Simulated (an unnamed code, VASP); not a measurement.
## One calculation of TaN, two programs

The input INCAR:

```
SYSTEM = TaN
PREC = Accurate
ENCUT = 700
EDIFF = 1E-6
ISMEAR = 0
SIGMA = 0.15
LREAL = .FALSE.
LASPH = .TRUE.
NELM = 120
ALGO = Normal
ISIF = 2
LWAVE = .FALSE.
LCHARG = .FALSE.
NBANDS = 16
GGA_COMPAT = .FALSE.
```

Contents of KPOINTS:

```
Automatic mesh
0
G
  18 18 18
  0 0 0
```

File POSCAR:

```
TaN
1.0
    0.0000000000      2.2612401490      2.1742693740
    2.2612401490      0.0000000000      2.1742693740
    2.2612401490      2.2612401490      0.0000000000
Ta N
1 1
Direct
    0.4967281469      0.5032718531      0.5032718531
    0.0422670719     -0.0422670719     -0.0422670719
```

Input for the unnamed code:

```yaml
crystal:
  lattice:
    - [0.0, 2.261240149, 2.174269374]
    - [2.261240149, 0.0, 2.174269374]
    - [2.261240149, 2.261240149, 0.0]
  atoms:
    - { symbol: Ta, position: [0.4967281469, 0.5032718531, 0.5032718531] }
    - { symbol: "N", position: [0.0422670719, -0.0422670719, -0.0422670719] }
basis:
  ecutwfc: 520.0
kpoints:
  mp_grid: { grid: [18, 18, 18] }
hamiltonian:
  xc: lda
scf:
  occupations: { method: gaussian, width: 0.15 }
output:
  forces: true
  stress: true
  eigenvalues: true
```

Change from the starting cell: mode 4 frozen in at -0.184 Å, equal normal strain along x and y +0.0400.

Alike in both runs: task single point; functional LDA; k mesh 18 × 18 × 18; occupations gaussian, width 0.15 eV; no spin polarisation.

|  | VASP | unnamed code |
| --- | --- | --- |
| version | VASP 6.6.1 | unnamed code |
| potentials or method | VASP PAW LDA potentials, release 64 (Ta_sv_GW, N) | scalar-relativistic, plane waves, PAW |
| plane-wave cutoff (eV) | 700 | 520 |
| valence electrons in the cell | 18 | 18 |

The unnamed code gave:

```
gap on the k mesh at the Fermi level (eV)                     : none
pressure (GPa)                                                : -18.2
traceless stress, the component that is largest in VASP (GPa) : -11.37
rms of the force components (eV/Å)                            : 0.660
```

Task: Which values does VASP return?

Result: gap on the k mesh at the Fermi level (eV): none; pressure (GPa): -17.5; traceless stress, the component that is largest in VASP (GPa): -11.51; rms of the force components (eV/Å): 0.678.

LDA's correlation is that of Perdew and Zunger in VASP and of Perdew and Wang (1992) in the unnamed code. Atom by atom the forces differ by 0.018 eV/Å (rms over components). A gap of «none» marks a metal or a gap that the smearing closes.

Spin-orbit coupling is off throughout.

How long it took:

|  | unnamed code | VASP |
| --- | --- | --- |
| wall time | 12 s | not given |
| run on | 1 thread | 1 core |
| processor | Intel Xeon 6975P-C (Granite Rapids) | AMD EPYC 9R45 (Zen 5) |
| launch command | `dft run input.yaml --threads 1 --pin off --max-ram 2048MiB --backend cpu --events-out ev --progress --plain --runs-dir out` | `mpirun -np 1 vasp_std > vasp.out` |

Each time is that of a single run on a shared host, so it is rough. A time includes anything else that the run computed. The unnamed code was a development build.
